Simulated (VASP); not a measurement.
Runs of VASP 6.6.1 on MnO. Symmetry: F-43m, No. 216, cubic system. The conventional cell has a = 4.873 Å, b = 4.873 Å, c = 4.873 Å, α = 90.00°, β = 90.00°, γ = 90.00°. Mn (site symmetry -43m) has 4 O at 2.11 Å within 2.8 Å. Within 2.8 Å of O (site symmetry -43m) lie 4 Mn at 2.11 Å. 

```csv
spin,fixed moment (μB),pressure (GPa),moment (μB)
"collinear, ferromagnetic start",-,-13.4,4.98
"collinear, ferromagnetic start",2.5,-34.7,2.50
"collinear, ferromagnetic start",5.0,(b),5.00
"collinear, ferromagnetic start",1.25,-40.7,1.25
"collinear, zero start",0.0,(a),0.00
```

Alike in all rows: task single point; level LDA; potentials or basis VASP PAW LDA potentials, release 64 (Mn_pv, O); cell as given; k mesh 7 × 7 × 7; cutoff (eV) 600; smearing gaussian 0.05 eV.

Task: Fill in the values left out.

Result: (a) -42.9; (b) -13.3.

Caveats: the cell stands under tension; a cell with one magnetic atom can't hold antiferromagnetic order, which such compounds often take (at least some runs); the total moment is fixed, so each spin has its own Fermi level and the state may be an excited one (at least some runs); the total moment is fixed, so each spin has its own Fermi level (at least some runs).

Cost: 5 timed runs behind this (LDA single point; inputs of 2 atoms) took 26 to 31 s of wall time each (median 30 s), on one MPI rank of Intel Xeon Platinum 8488C (Sapphire Rapids). Launch command: `mpirun -np 1 vasp_std > vasp.out`. The hosts were shared, so the times are rough.
